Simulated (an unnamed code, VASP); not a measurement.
## BN in VASP and in the unnamed code

```xyz
4
Lattice="2.4982 0.0000 0.0000 -1.2491 2.1635 0.0000 0.0000 0.0000 6.6357" Properties=species:S:1:pos:R:3 pbc="T T T"
N     1.2491    0.7212    1.6589
N     0.0000    1.4424    4.9768
B     1.2491    0.7212    4.9768
B     0.0000    1.4424    1.6589
```

Alike in both runs: task relaxation of cell and atoms; functional RPBE; k mesh 12 × 12 × 4; occupations fermi-dirac, width 0.05 eV; no spin polarisation.

|  | VASP | unnamed code |
| --- | --- | --- |
| version | VASP 6.6.1 | unnamed code |
| potentials or method | VASP PAW PBE potentials, release 64 (N, B) | unnamed-code PAW |
| plane-wave cutoff (eV) | 600 | 420 |
| valence electrons in the cell | 16 | 16 |

|  | VASP | unnamed code | unnamed code less VASP |
| --- | --- | --- | --- |
| relaxed volume (Å³/atom) | 11.01 | 13.30 | +2.293 |
| relaxed cell length with the largest relative difference (Å) | 7.979 | 9.642 | +1.6631 |

VASP's potentials were made for PBE, not for RPBE. One of these differences is far larger than is usual between the two programs; its cause wasn't traced.

Noted on VASP's run: the volume moved by over 15 %. Noted on the unnamed code's run: the volume moved by over 15 %; the plane-wave basis is chosen anew once the cell has moved, so the energies of steps on either side of that aren't comparable.

Cost of the runs:

- unnamed code: 104 s of wall time on 2 threads of an Intel Xeon at 2.5 GHz (Skylake/Cascade Lake), started by `dft run input.yaml --threads 2 --pin off --max-ram 5632MiB --backend cpu --events-out ev --progress --plain --runs-dir out`.

Each run was timed once on a host shared with other jobs, which can slow it. The unnamed code's time covers its whole relaxation, of 32 steps. The unnamed code was a development build.
